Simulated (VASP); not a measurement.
# MoS2 in VASP: single point with PBEsol+D4

Aim: the single point of MoS2 with PBEsol+D4.

Program: VASP 6.6.1. These are calculated values, not measurements. Logs are shortened: lines on timing, memory, paths and dates and some standing lists are left out, and cuts for length are marked.

## Step 1: The cell of the first run

The cell holds a slab with vacuum, 3 atoms: a = 3.157 Å, b = 3.157 Å, c = 24.520 Å, α = 90.00°, β = 90.00°, γ = 120.00°.

## Step 2: Single point, PBEsol+D4

INCAR reads:

```
SYSTEM = MoS2
  PREC = Accurate
  ENCUT = 400
  EDIFF = 1E-6
  ISMEAR = 0
  SIGMA = 0.04
  LREAL = .False.
  LASPH = .True.
  NELM = 120
  ALGO = Normal
  ISIF = 2
  LWAVE = .False.
  LCHARG = .True.
  LDIPOL = .True.
  IDIPOL = 3
  DIPOL = 0.5 0.5 0.376
  GGA = PS
  IVDW = 13
  LELF = .True.
  LVHAR = .True.
  LVACPOTAV = .True.
  NBANDS = 20
  GGA_COMPAT = .False.
  NELMDL = -8
```

KPOINTS reads:

```
Automatic mesh
0
Gamma
  12 12 1
  0 0 0
```

POSCAR reads:

```
MoS2
1.0
    3.1573225938      0.0000000000      0.0000000000
   -1.5786612969      2.7343215741      0.0000000000
    0.0000000000      0.0000000000     24.5200000000
S Mo
2 1
Direct
    0.6666666667      0.3333333333      0.3131318488
    0.6666666667      0.3333333333      0.4395372751
    0.3333333333      0.6666666667      0.3763278058
```

Potentials or basis: VASP PAW PBE potentials, release 64 (S, Mo_sv).

Started as:

```sh
$ cat potpaw_PBE.64/S/POTCAR potpaw_PBE.64/Mo_sv/POTCAR > POTCAR
$ mpirun -np 1 vasp_std > vasp.out
```

OUTCAR:

```text
SYSTEM = MoS2
   PREC = Accurate
   ENCUT = 400
   EDIFF = 1E-6
   ISMEAR = 0
   LREAL = .False.
   LASPH = .True.
   NELM = 120
   ISIF = 2
   GGA = PS
   IVDW = 13
   NELMDL = -8

 ion  position               nearest neighbor table
   1  0.667  0.333  0.313-   3 2.39   3 2.39   3 2.39
   2  0.667  0.333  0.440-   3 2.39   3 2.39   3 2.39
   3  0.333  0.667  0.376-   1 2.39   1 2.39   1 2.39   2 2.39   2 2.39   2 2.39

  LATTYP: Found a hexagonal cell.
 ALAT       =     3.1573225938
 C/A-ratio  =     7.7660737133

  Lattice vectors:

 A1 = (   3.1573225938,   0.0000000000,   0.0000000000)
 A2 = (  -1.5786612969,   2.7343215741,   0.0000000000)
 A3 = (   0.0000000000,   0.0000000000,  24.5200000000)

Analysis of symmetry for initial positions (statically):
=====================================================================
 Subroutine PRICEL returns:
 Original cell was already a primitive cell.

 Routine SETGRP: Setting up the symmetry group for a
 hexagonal supercell.

 Subroutine GETGRP returns: Found  6 space group operations
 (whereof  6 operations were pure point group operations)
 out of a pool of 24 trial point group operations.

The static configuration has the point symmetry C_3v.

Analysis of symmetry for dynamics (positions and initial velocities):
=====================================================================
 Subroutine PRICEL returns:
 Original cell was already a primitive cell.

 Routine SETGRP: Setting up the symmetry group for a
 hexagonal supercell.

 Subroutine GETGRP returns: Found  6 space group operations
 (whereof  6 operations were pure point group operations)
 out of a pool of 24 trial point group operations.

The dynamic configuration has the point symmetry C_3v.

 Subroutine INISYM returns: Found  6 space group operations
 (whereof  6 operations are pure point group operations),
 and found     1 'primitive' translations

----------------------------------------------------------------------------------------

                                     Primitive cell

  volume of cell :     211.6845

  direct lattice vectors                    reciprocal lattice vectors
     3.157322594  0.000000000  0.000000000     0.316724050  0.182860716  0.000000000
    -1.578661297  2.734321574  0.000000000     0.000000000  0.365721431  0.000000000
     0.000000000  0.000000000 24.520000000     0.000000000  0.000000000  0.040783034

  length of vectors
     3.157322594  3.157322594 24.520000000     0.365721431  0.365721431  0.040783034

[... 81 lines left out ...]
   NFREE  =      0    steps in history (QN), initial steepest desc. (CG)
   ISIF   =      2    stress and relaxation
   ISYM   =      2    0-nonsym 1-usesym 2-fastsym
   POTIM  = 0.5000    time-step for ionic-motion
   TEBEG  =    0.0;   TEEND  =   0.0 temperature during run
   PSTRESS=    0.0 pullay stress
   NELECT =      26.0000    total number of electrons
   NUPDOWN=      -1.0000    fix difference up-down
   EMIN   =  10.00;   EMAX   =-10.00  energy-range for DOS
   EFERMI =   0.00;   METHOD = LEGACY
   ISMEAR =     0;   SIGMA  =   0.04  broadening in eV -4-tet -1-fermi 0-gaus
   EFERMI_NEDOS =   21; number of points for ismear=-14 and -15
   IALGO  =     38    algorithm
   IMIX   =      4    mixing-type and parameters
     AMIX     =   0.40;   BMIX     =  1.00
     AMIX_MAG =   1.60;   BMIX_MAG =  1.00
  volume/ion in A,a.u.               =      70.56       476.17
  Fermi-wavevector in a.u.,A,eV,Ry     =   0.813772  1.537807  9.010125  0.662225
  Thomas-Fermi vector in A             =   1.923558
   LORBIT       =      0    0 simple, 1 ext, 2 COOP (PROOUT), +10 PAW based schemes
   GGA     = PS    functional components
   LHFCALC =     F    Hartree Fock is set to
   AEXX    =    0.0000 exact exchange contribution
   IVDW    =    13    specifies the selected vdW correction
   LEPSILON=     F    determine dielectric tensor
   LRPA    =     F    only Hartree local field effects (RPA)
 non-spin polarized calculation
 Gauss-broadening in eV      SIGMA  =   0.04
  energy-cutoff  :      400.00
  volume of cell :      211.68
 maximum number of plane-waves:      3870
 NGX is ok and might be reduce to    24
   NGX = 11   NGY = 11   NGZ = 79

 dipolmoment           0.000000      0.000000      0.000012 electrons x Angstroem

 number of electron      25.9999998 magnetization

 dipolmoment           0.000000      0.000000     -0.000012 electrons x Angstroem

 Free energy of the ion-electron system (eV)
  ---------------------------------------------------
  ext. energy  EPLUGINS =         0.00000000
  ---------------------------------------------------
  free energy    TOTEN  =       -23.42040286 eV

  energy without entropy =      -23.42040286  energy(sigma->0) =      -23.42040286

 E-fermi :  -2.4309     XC(G=0):  -3.1547

 val. band max:       -2.7514976539   @ k =   0.0000   0.0000   0.0000
 cond. band min:      -1.0166889914   @ k =   0.3333   0.3333   0.0000
 fundamental gap:      1.7348086625
 Fermi energy:        -2.4309177618

 k-point     1 :       0.0000    0.0000    0.0000
  band No.  band energies     occupation
      1     -63.4543      2.00000
      2     -37.6587      2.00000
      3     -37.4168      2.00000
      4     -37.4168      2.00000
      5     -16.9314      2.00000
      6     -15.5511      2.00000
[... 426 lines left out ...]
     19       4.9107      0.00000
     20       6.9201      0.00000

------------------------ aborting loop because EDIFF is reached ----------------------------------------

  DFT-D4 for vdW energy calculation

  Edisp (eV):   -0.50511

  FORCE on cell =-STRESS in cart. coord.  units (eV):
  Direction    XX          YY          ZZ          XY          YZ          ZX
  --------------------------------------------------------------------------------------
  -------------------------------------------------------------------------------------
  Total      -1.02503    -1.02503    -0.07468    -0.00000     0.00000     0.00000
  in kB      -7.75814    -7.75814    -0.56524    -0.00000     0.00000     0.00000
  external pressure =       -5.36 kB  Pullay stress =        0.00 kB

 VOLUME and BASIS-vectors are now :
 -----------------------------------------------------------------------------
  energy-cutoff  :      400.00
  volume of cell :      211.68
      direct lattice vectors                 reciprocal lattice vectors
     3.157322594  0.000000000  0.000000000     0.316724050  0.182860716  0.000000000
    -1.578661297  2.734321574  0.000000000     0.000000000  0.365721431  0.000000000
     0.000000000  0.000000000 24.520000000     0.000000000  0.000000000  0.040783034

 POSITION                                       TOTAL-FORCE (eV/Angst)
 -----------------------------------------------------------------------------------
      1.57866      0.91144      7.67799         0.000000     -0.000000     -0.012290
      1.57866      0.91144     10.77745         0.000000     -0.000000      0.007064
     -0.00000      1.82288      9.22756        -0.000000      0.000000      0.005226
 -----------------------------------------------------------------------------------
    total drift:                                0.000000     -0.000000      0.000015

  FREE ENERGIE OF THE ION-ELECTRON SYSTEM (eV)
  ---------------------------------------------------
  free  energy   TOTEN  =       -23.9255153884 eV

  energy  without entropy=      -23.9255153884  energy(sigma->0) =      -23.92551539

 vacuum level on the upper side and lower side of the slab         3.214         3.214
```

OSZICAR:

```text
N       E                     dE             d eps       ncg     rms          rms(c)
DAV:   1     0.122254420495E+03    0.12225E+03   -0.12180E+04  1056   0.821E+02
DAV:   2    -0.154890734898E+02   -0.13774E+03   -0.13486E+03  1068   0.196E+02
DAV:   3    -0.247780015257E+02   -0.92889E+01   -0.92243E+01  1028   0.470E+01
[... 18 lines left out ...]
DAV:  22    -0.234203905032E+02   -0.11891E-04   -0.29897E-07   732   0.266E-03    0.121E-03
DAV:  23    -0.234203974363E+02   -0.69330E-05   -0.17669E-07   656   0.146E-03    0.703E-04
DAV:  24    -0.234204011613E+02   -0.37251E-05   -0.10359E-07   684   0.822E-04    0.295E-04
DAV:  25    -0.234204025383E+02   -0.13770E-05   -0.32526E-08   580   0.462E-04    0.205E-04
DAV:  26    -0.234204028552E+02   -0.31696E-06   -0.60945E-09   540   0.244E-04
   1 F= -.23925515E+02 E0= -.23925515E+02  d E =-.217926E-31
```

Wall time 76 s (1 thread of Intel Xeon Platinum 8375C at 2.90GHz (Ice Lake), shared host); peak memory 0.27 GiB.

What came out:

| Quantity | Value |
| --- | --- |
| Free energy | -23.9255 eV |
| Largest force | 0.012 eV/Å |
| Band gap on the k mesh | 1.73 eV (least direct gap 1.74 eV) |
| Dispersion energy per atom | -0.168 eV |

Forces on the atoms (eV/Å):
```
S    0.000  0.000 -0.012
S    0.000  0.000  0.007
Mo   0.000  0.000  0.005
```

Caveat: the PAW data sets were made with another functional, which shifts forces and pressure a little.
